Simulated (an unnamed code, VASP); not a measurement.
Two plane-wave programs on Ge

```
Ge
1.0
     4.02269    0.00000    0.00000
    -2.01134    3.48375    0.00000
     0.00000    0.00000   18.86852
Ge
4
Direct
  0.33333 0.66667 0.27476
  0.66667 0.33333 0.23849
  0.33333 0.66667 0.53626
  0.66667 0.33333 0.50000
```

Alike in both runs: task single point; functional PBE; dispersion D3(BJ); k mesh 9 × 9 × 1; occupations gaussian, width 0.1 eV; no spin polarisation.

|  | VASP | unnamed code |
| --- | --- | --- |
| version | VASP 6.6.1 | unnamed code |
| potentials or method | VASP PAW PBE potentials, release 64 (Ge_d) | scalar-relativistic, plane waves, PAW |
| plane-wave cutoff (eV) | 520 | 420 |
| valence electrons in the cell | 56 | 56 |

|  | VASP | unnamed code | unnamed code less VASP |
| --- | --- | --- | --- |
| gap on the k mesh at the Fermi level (eV) | 0.44 | 0.44 | 0.000 |
| least direct gap on the mesh (eV) | 0.44 | 0.44 | 0.000 |
| rms of the force components (eV/Å) | 0.039 | 0.039 | +0.0002 |

Atom by atom the forces differ by 0.001 eV/Å (rms over components).

Cost of the runs:

|  | VASP | unnamed code |
| --- | --- | --- |
| wall time | not given | 4.4 s |
| run on | 1 core | 1 thread |
| processor | Intel Xeon 6975P-C (Granite Rapids) | Intel Xeon 6975P-C (Granite Rapids) |
| launch command | `mpirun -np 1 vasp_std > vasp.out` | `dft run input.yaml --threads 1 --pin off --max-ram 3072MiB --backend cpu --events-out ev --progress --plain --runs-dir out` |

Each time is that of a single run on a host shared with other jobs, which can slow it. A time includes anything else that the run computed. The unnamed code was a development build. These times show the scale of the cost.
